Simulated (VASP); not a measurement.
# TiAl16O24 (a cell with a defect) in VASP: single point with HSE06

Aim: the single point of TiAl16O24 (a cell with a defect) with HSE06.

Program: VASP 6.6.1. These are calculated values, not measurements. Logs are shortened: lines on timing, memory, paths and dates and some standing lists are left out, and cuts for length are marked.

### 1 The cell of the first run

The cell holds a defect, 41 atoms: a = 5.181 Å, b = 10.361 Å, c = 10.361 Å, α = 55.29°, β = 55.29°, γ = 55.29°.

### 2 Single point, HSE06

Contents of POSCAR:

```
TiAl16O24
1.0
    2.4039417600      1.3879164200      4.3742070900
   -4.8078835200      2.7758328500      8.7484141900
    0.0000000000     -5.5516656900      8.7484141900
Al O Ti
16 24 1
Direct
    0.6364536100      0.3154661700      0.3270002900
    0.8514483000      0.4149162200      0.4305919700
    0.1240162000      0.0686931900      0.0773417100
    0.3470293000      0.1293252600      0.2036938100
    0.6888109900      0.3282870300      0.7909719200
    0.8734451500      0.4332080800      0.9111990500
    0.1490309000      0.0718659200      0.5744628100
    0.3626171100      0.1729316600      0.6742459600
    0.6546456000      0.8145255000      0.3361127700
    0.8512771100      0.9183400700      0.4332860100
    0.0354863400      0.6549586000      0.0896484100
    0.3534812100      0.6750706800      0.1840896300
    0.6401451000      0.8283589700      0.8224202000
    0.8233857700      0.9531911900      0.9119280300
    0.1602456900      0.5712157100      0.5683461600
    0.3452946700      0.6889944600      0.6661063500
    0.4448392600      0.0123792400      0.3867709700
    0.9353614900      0.1164142700      0.2772003400
    0.0509323400      0.3277690200      0.2598064100
    0.7306587100      0.2246245400      0.0305977200
    0.2491831900      0.2743283800      0.4720049300
    0.5636840700      0.4706731600      0.1184599000
    0.4287799600      0.0397966600      0.8755697900
    0.9520143600      0.1295920300      0.7709070200
    0.0742998500      0.3719653200      0.7157754100
    0.7453883400      0.2141094300      0.5376876400
    0.2523624400      0.2869763700      0.9639881500
    0.5565743900      0.4746029000      0.6154745000
    0.4623863800      0.5224816400      0.3699155500
    0.9421360300      0.6202322200      0.2951634900
    0.0480096800      0.8714937700      0.2262765300
    0.7049485500      0.7425470700      0.0255094700
    0.2531816600      0.7762787900      0.4713292900
    0.5564241500      0.9616161400      0.1294384900
    0.5112762800      0.5389200600      0.8328298400
    0.9565364200      0.6273972000      0.7806093700
    0.0448069200      0.8790816600      0.7248732100
    0.7598891500      0.7192230100      0.5289246200
    0.2206079900      0.8049336400      0.9690354300
    0.5544814200      0.9703220600      0.6265519200
    1.2802202700      0.4187346400      0.0410926200
```

Contents of INCAR.step1:

```
PREC = Accurate
ENCUT = 520
EDIFF = 1E-5
ISMEAR = -1
SIGMA = 0.01
LREAL = Auto
LASPH = T
NELM = 120
ALGO = Normal
ISIF = 2
LWAVE = T
LCHARG = F
NBANDS = 128
GGA = PE
NELECT = 202.0
GGA_COMPAT = F
```

Contents of INCAR.step2:

```
PREC = Accurate
ENCUT = 520
EDIFF = 1E-6
ISMEAR = -1
SIGMA = 0.01
LREAL = Auto
LASPH = T
NELM = 120
ALGO = Normal
ISIF = 2
LWAVE = F
LCHARG = F
GGA = PE
LHFCALC = T
HFSCREEN = 0.2079
PRECFOCK = Fast
NBANDS = 128
ISTART = 1
NELECT = 202.0
GGA_COMPAT = F
```

Contents of KPOINTS:

```
Automatic mesh
0
Gamma
  1 1 1
  0.25 0.25 0.25
```

Potentials or basis: VASP PAW PBE potentials, release 64 (Al, O, Ti_sv).

Started as:

```bash
$ cat potpaw_PBE.64/Al/POTCAR potpaw_PBE.64/O/POTCAR potpaw_PBE.64/Ti_sv/POTCAR > POTCAR
$ cp INCAR.step1 INCAR
$ mpirun -np 1 vasp_std > vasp.out
$ cp INCAR.step2 INCAR
$ mpirun -np 1 vasp_std > vasp.out
```

OUTCAR:

```text
PREC = Accurate
   ENCUT = 520
   EDIFF = 1E-6
   ISMEAR = -1
   LREAL = Auto
   LASPH = T
   NELM = 120
   ISIF = 2
   GGA = PE
   LHFCALC = T
   HFSCREEN = 0.2079
   PRECFOCK = Fast
   ISTART = 1
   NELECT = 202.0

 ion  position               nearest neighbor table
   1  0.636  0.315  0.327-  21 1.81  18 1.89  19 1.90  22 1.92  29 2.01  26 2.07   2 2.72   8 2.77
                            12 2.86   4 2.88   2 3.20  10 3.23   6 3.35
   2  0.851  0.415  0.431-  28 1.82  21 1.85  19 1.92  30 1.92  29 1.95  26 1.96   1 2.72   7 2.75
                            15 2.77  11 2.90   5 2.99   1 3.20   9 3.29
   3  0.124  0.069  0.077-  31 1.83  23 1.84  20 1.87  18 1.95  34 2.10  27 2.18   4 2.63  14 2.80
                            10 2.84   6 2.91  12 3.18   4 3.22   8 3.26
   4  0.347  0.129  0.204-  17 1.76  34 1.79  18 1.87  19 1.92  20 2.07  27 2.22  41 2.38   9 2.56
                             3 2.63   1 2.88   7 3.13   3 3.22  10 3.25   5 3.34  14 3.35
   5  0.689  0.328  0.791-  24 1.76  28 1.78  25 1.91  27 2.03  35 2.03  20 2.16  41 2.52   8 2.69
                             6 2.78  16 2.89   2 2.99  14 3.09   6 3.30   4 3.34   7 3.36
   6  0.873  0.433  0.911-  36 1.81  27 1.83  22 1.91  35 1.94  25 1.97  20 2.12  41 2.62  15 2.74
                             5 2.78   3 2.91  41 2.99  13 3.23   5 3.30   1 3.35
   7  0.149  0.072  0.574-  17 1.85  37 1.85  26 1.86  24 1.97  21 1.97  40 1.98   8 2.69  14 2.71
                             2 2.75  10 2.81   4 3.13  16 3.14   8 3.22   5 3.36
   8  0.363  0.173  0.674-  26 1.79  23 1.84  25 1.85  24 1.97  40 1.97  21 2.01   7 2.69   5 2.69
                            13 2.76   1 2.77   7 3.22  15 3.25   3 3.26  14 3.33
   9  0.655  0.815  0.336-  30 1.81  33 1.85  38 1.91  17 1.92  31 1.94  34 1.95   4 2.56  10 2.62
                            16 2.65  12 2.80  11 2.92   2 3.29  10 3.29
  10  0.851  0.918  0.433-  33 1.86  40 1.86  18 1.86  38 1.93  17 1.97  31 2.00   9 2.62  15 2.78
                             7 2.81   3 2.84  13 3.19   1 3.23   4 3.25   9 3.29
  11  0.035  0.655  0.090-  39 1.74  32 1.74  30 1.75  41 2.23  22 2.36  14 2.47  12 2.48   2 2.90
                             9 2.92  12 2.99
  12  0.353  0.675  0.184-  32 1.80  29 1.81  31 1.84  30 2.01  22 2.07  39 2.13  11 2.48   9 2.80
                             1 2.86  13 2.89  11 2.99  15 3.13   3 3.18
  13  0.640  0.828  0.822-  40 1.83  39 1.87  36 1.88  32 1.91  37 1.98  23 2.06  14 2.68   8 2.76
                            16 2.82  12 2.89  10 3.19   6 3.23  14 3.33
  14  0.823  0.953  0.912-  24 1.78  23 1.88  34 1.88  39 1.92  37 1.95  32 2.07  11 2.47  13 2.68
                             7 2.71   3 2.80   5 3.09   8 3.33  13 3.33   4 3.35
  15  0.160  0.571  0.568-  38 1.86  25 1.86  29 1.88  28 1.92  33 1.98  36 2.10  16 2.70   6 2.74
                             2 2.77  10 2.78  12 3.13   8 3.25  16 3.32
  16  0.345  0.689  0.666-  35 1.80  37 1.86  38 1.87  33 1.91  36 1.94  28 2.08   9 2.65  15 2.70
                            13 2.82   5 2.89   7 3.14  15 3.32
  17  0.445  0.012  0.387-   4 1.76   7 1.85   9 1.92  10 1.97
  18  0.935  0.116  0.277-  10 1.86   4 1.87   1 1.89   3 1.95
  19  0.051  0.328  0.260-  41 1.79   1 1.90   4 1.92   2 1.92
  20  0.731  0.225  0.031-   3 1.87  41 2.03   4 2.07   6 2.12   5 2.16
  21  0.249  0.274  0.472-   1 1.81   2 1.85   7 1.97   8 2.01
  22  0.564  0.471  0.118-   6 1.91   1 1.92  12 2.07  11 2.36  41 2.41
  23  0.429  0.040  0.876-   3 1.84   8 1.84  14 1.88  13 2.06
  24  0.952  0.130  0.771-   5 1.76  14 1.78   7 1.97   8 1.97
  25  0.074  0.372  0.716-   8 1.85  15 1.86   5 1.91   6 1.97
  26  0.745  0.214  0.538-   8 1.79   7 1.86   2 1.96   1 2.07
  27  0.252  0.287  0.964-   6 1.83  41 2.03   5 2.03   3 2.18   4 2.22
  28  0.557  0.475  0.615-   5 1.78   2 1.82  15 1.92  16 2.08
  29  0.462  0.522  0.370-  12 1.81  15 1.88   2 1.95   1 2.01
  30  0.942  0.620  0.295-  11 1.75   9 1.81   2 1.92  12 2.01
  31  0.048  0.871  0.226-   3 1.83  12 1.84   9 1.94  10 2.00
  32  0.705  0.743  0.026-  11 1.74  12 1.80  13 1.91  14 2.07
  33  0.253  0.776  0.471-   9 1.85  10 1.86  16 1.91  15 1.98
  34  0.556  0.962  0.129-   4 1.79  14 1.88   9 1.95   3 2.10
  35  0.511  0.539  0.833-  16 1.80  41 1.83   6 1.94   5 2.03
  36  0.957  0.627  0.781-   6 1.81  13 1.88  16 1.94  15 2.10
  37  0.045  0.879  0.725-   7 1.85  16 1.86  14 1.95  13 1.98
  38  0.760  0.719  0.529-  15 1.86  16 1.87   9 1.91  10 1.93
  39  0.221  0.805  0.969-  11 1.74  13 1.87  14 1.92  12 2.13
  40  0.554  0.970  0.627-  13 1.83  10 1.86   8 1.97   7 1.98
  41  0.280  0.419  0.041-  19 1.79  35 1.83  20 2.03  27 2.03  11 2.23   4 2.38  22 2.41   5 2.52
                             6 2.62   6 2.99

  LATTYP: Found a base centered monoclinic cell.
 ALAT       =    14.1357249055
 B/A-ratio  =     0.6802457681
 C/A-ratio  =     0.3664920511
 COS(beta)  =    -0.1016821385

  Lattice vectors:

 A1 = (   7.2118252800,  -1.3879164300,  -4.3742071000)
 A2 = (   2.4039417600,   6.9395821100,  -4.3742071000)
 A3 = (   2.4039417600,   1.3879164200,   4.3742070900)

Analysis of symmetry for initial positions (statically):
=====================================================================
 Subroutine PRICEL returns:
 Original cell was already a primitive cell.

 Routine SETGRP: Setting up the symmetry group for a
[... 152 lines left out ...]

 Following reciprocal coordinates:
            Coordinates               Weight
  0.250000  0.250000  0.250000      2.000000
   k-points           NKPTS =      1   k-points in BZ     NKDIM =      2   number of bands    NBANDS=    128
   number of dos      NEDOS =    301   number of ions     NIONS =     41
   total plane-waves  NPLWV = 256000
   dimension x,y,z NGX =    40 NGY =   80 NGZ =   80
   dimension x,y,z NGXF=    80 NGYF=  160 NGZF=  160
   ions per type =              16  24   1
   NGX,Y,Z   is equivalent  to a cutoff of  12.84, 12.84, 12.84 a.u.
   NGXF,Y,Z  is equivalent  to a cutoff of  25.67, 25.67, 25.67 a.u.
 SYSTEM =  unknown system
   PREC   = accura    normal or accurate (medium, high low for compatibility)
   ISTART =      1    job   : 0-new  1-cont  2-samecut
   ICHARG =      0    charge: 1-file 2-atom 10-const
   ISPIN  =      1    spin polarized calculation?
   LNONCOLLINEAR =      F non collinear calculations
   LSORBIT =      F    spin-orbit coupling
   LASPH  =      T    aspherical Exc in radial PAW
   ENCUT  =  520.0 eV  38.22 Ry    6.18 a.u.   9.63 19.27 19.27*2*pi/ulx,y,z
   NELM   =    120;   NELMIN=  2; NELMDL=  0     # of ELM steps
   EDIFF  = 0.1E-05   stopping-criterion for ELM
   LREAL  =      T    real-space projection
   EDIFFG = 0.1E-04   stopping-criterion for IOM
   NSW    =      0    number of steps for IOM
   IBRION =     -1    ionic relax: 0-MD 1-quasi-New 2-CG
   NFREE  =      0    steps in history (QN), initial steepest desc. (CG)
   ISIF   =      2    stress and relaxation
   ISYM   =      3    0-nonsym 1-usesym 2-fastsym
   POTIM  = 0.5000    time-step for ionic-motion
   TEBEG  =    0.0;   TEEND  =   0.0 temperature during run
   PSTRESS=    0.0 pullay stress
   NELECT =     202.0000    total number of electrons
   NUPDOWN=      -1.0000    fix difference up-down
   EMIN   =  10.00;   EMAX   =-10.00  energy-range for DOS
   EFERMI =   0.00;   METHOD = LEGACY
   ISMEAR =    -1;   SIGMA  =   0.01  broadening in eV -4-tet -1-fermi 0-gaus
   EFERMI_NEDOS =   21; number of points for ismear=-14 and -15
   IALGO  =     38    algorithm
   IMIX   =      1    mixing-type and parameters
     AMIX     =   0.40;   BMIX     =  1.00
     AMIX_MAG =   1.60;   BMIX_MAG =  1.00
  volume/ion in A,a.u.               =       8.54        57.65
  Fermi-wavevector in a.u.,A,eV,Ry     =   1.362676  2.575085 25.264474  1.856886
  Thomas-Fermi vector in A             =   2.489145
   LORBIT       =      0    0 simple, 1 ext, 2 COOP (PROOUT), +10 PAW based schemes
   GGA     = PE    functional components
   LHFCALC =     T    Hartree Fock is set to
   PRECFOCK=fast      Normal, Fast or Accurate (Low or Medium for compatibility)
   ENCUT4O =  -1.0   cutoff for four orbital integrals eV
   NKREDX  =     1    reduce k-point grid by
   NKREDY  =     1    reduce k-point grid by
   NKREDZ  =     1    reduce k-point grid by
   AEXX    =    0.2500 exact exchange contribution
   HFSCREEN=    0.2079 screening length (either q_TF or 0.3 A-1)
   HFSCREENC=   0.2079 screening length for correlation (either q_TF or 0.3 A-1)
   ENCUTFOCK=  -1.0 apply spherical cutoff to Coloumb kernel
   IVDW    =     0    specifies the selected vdW correction
   LEPSILON=     F    determine dielectric tensor
   LRPA    =     F    only Hartree local field effects (RPA)
 non-spin polarized calculation
  energy-cutoff  :      520.00
  volume of cell :      350.27
 maximum number of plane-waves:      9444
 NGX is ok and might be reduce to    40

 number of electron     201.9999998 magnetization

 Free energy of the ion-electron system (eV)
  ---------------------------------------------------
  ext. energy  EPLUGINS =         0.00000000
  ---------------------------------------------------
  free energy    TOTEN  =      -381.32893484 eV

  energy without entropy =     -381.32893484  energy(sigma->0) =     -381.32893484

 E-fermi :   9.0758     XC(G=0):  -9.5758

 val. band max:        8.6149281363   @ k =   0.2500   0.2500   0.2500
 cond. band min:      11.8004954058   @ k =   0.2500   0.2500   0.2500
 fundamental gap:      3.1855672695
 Fermi energy:         9.0758386710

 k-point     1 :       0.2500    0.2500    0.2500
  band No.  band energies     occupation
      1     -52.3398      2.00000
      2     -27.9409      2.00000
      3     -27.1073      2.00000
      4     -26.8833      2.00000
      5     -15.6464      2.00000
      6     -14.7822      2.00000
[... 105 lines left out ...]
    112      16.4332      0.00000
    113      16.4704      0.00000
 [bands above 113 left out]

------------------------ aborting loop because EDIFF is reached ----------------------------------------

  FORCE on cell =-STRESS in cart. coord.  units (eV):
  Direction    XX          YY          ZZ          XY          YZ          ZX
  --------------------------------------------------------------------------------------
  -------------------------------------------------------------------------------------
  Total       -6.2600844      2.2863698    -11.6194710     -5.0841187      1.1154221     -6.7018011
  in kB      -28.6347193     10.4582546    -53.1494897    -23.2556470      5.1021356    -30.6552086
  external PRESSURE =     -23.7753181 kB  Pullay stress =       0.0000000 kB

 VOLUME and BASIS-vectors are now :
 -----------------------------------------------------------------------------
  energy-cutoff  :      520.00
  volume of cell :      350.27
      direct lattice vectors                 reciprocal lattice vectors
     2.403941760  1.387916420  4.374207090     0.207991728  0.120084080  0.076204287
    -4.807883520  2.775832850  8.748414190    -0.103995864  0.060042040  0.038102144
     0.000000000 -5.551665690  8.748414190    -0.000000000 -0.120084080  0.038102144

 POSITION                                       TOTAL-FORCE (eV/Angst)
 -----------------------------------------------------------------------------------
      0.01327     -0.05637      8.40454         0.054567     -0.051534      0.068998
      0.05196     -0.05703     11.12127         0.060418     -0.176313     -0.051027
     -0.03214     -0.06657      1.82005        -0.037014     -0.018066     -0.044828
      0.21246     -0.29021      4.43137         0.052391     -0.149010     -0.022672
      0.07750     -2.52393     12.80474         0.050396      0.140029      0.011857
      0.01690     -2.64389     15.58206         0.019525      0.127618     -0.081647
[... 33 lines left out ...]
     -3.33225     -0.01538     16.39553        -0.011560     -0.015640      0.013426
     -1.33959      1.32313      5.24850        -0.213801      0.036409      0.287746
 -----------------------------------------------------------------------------------
    total drift:                               -0.004226      0.003637     -0.020952

  FREE ENERGIE OF THE ION-ELECTRON SYSTEM (eV)
  ---------------------------------------------------
  free  energy   TOTEN  =      -381.3289348443 eV

  energy  without entropy=     -381.3289348443  energy(sigma->0) =     -381.32893484
```

It took 11 min on 1 thread of Intel Xeon 6975P-C (Granite Rapids), shared host; peak memory 0.72 GiB.

Results:

- Free energy: -381.3289 eV
- Largest force: 0.381 eV/Å

Forces in eV/Å, atoms in the order of the input:
```
Al   0.055 -0.052  0.069
Al   0.060 -0.176 -0.051
Al  -0.037 -0.018 -0.045
Al   0.052 -0.149 -0.023
Al   0.050  0.140  0.012
Al   0.020  0.128 -0.082
Al  -0.022  0.001  0.023
Al  -0.006  0.018  0.030
Al  -0.017 -0.069  0.110
Al  -0.013 -0.023 -0.042
Al  -0.115  0.088  0.130
Al  -0.038 -0.031  0.085
Al  -0.009  0.064  0.035
Al  -0.090  0.093 -0.024
Al   0.032 -0.019  0.023
Al   0.056 -0.016  0.004
O    0.042  0.041 -0.080
O    0.104  0.063  0.029
O   -0.027  0.043 -0.159
O   -0.013 -0.005  0.023
O    0.028  0.006  0.008
O   -0.077 -0.013 -0.036
O    0.080 -0.028  0.029
O   -0.035  0.004 -0.024
O   -0.027 -0.026 -0.030
O   -0.016 -0.010  0.000
O   -0.127 -0.016  0.104
O    0.057  0.000 -0.046
O   -0.015  0.075  0.000
O   -0.017  0.301 -0.233
O    0.020 -0.015 -0.041
O    0.174 -0.079  0.146
O    0.032 -0.038  0.041
O   -0.078 -0.001  0.074
O    0.100 -0.132 -0.170
O    0.019 -0.010  0.024
O   -0.031 -0.029  0.008
O   -0.040  0.109 -0.025
O    0.093 -0.237 -0.199
O   -0.012 -0.016  0.013
Ti  -0.214  0.036  0.288
```

Caveat: the k points lie up to 1.22 Å⁻¹ apart, too coarse for converged energies, forces and pressures; the cell carries a net charge on a neutralising background, which shifts energy and pressure; the cell is charged against a uniform background, so pressure and absolute levels hang on convention; the PAW data sets were made with another functional, which shifts forces and pressure a little.
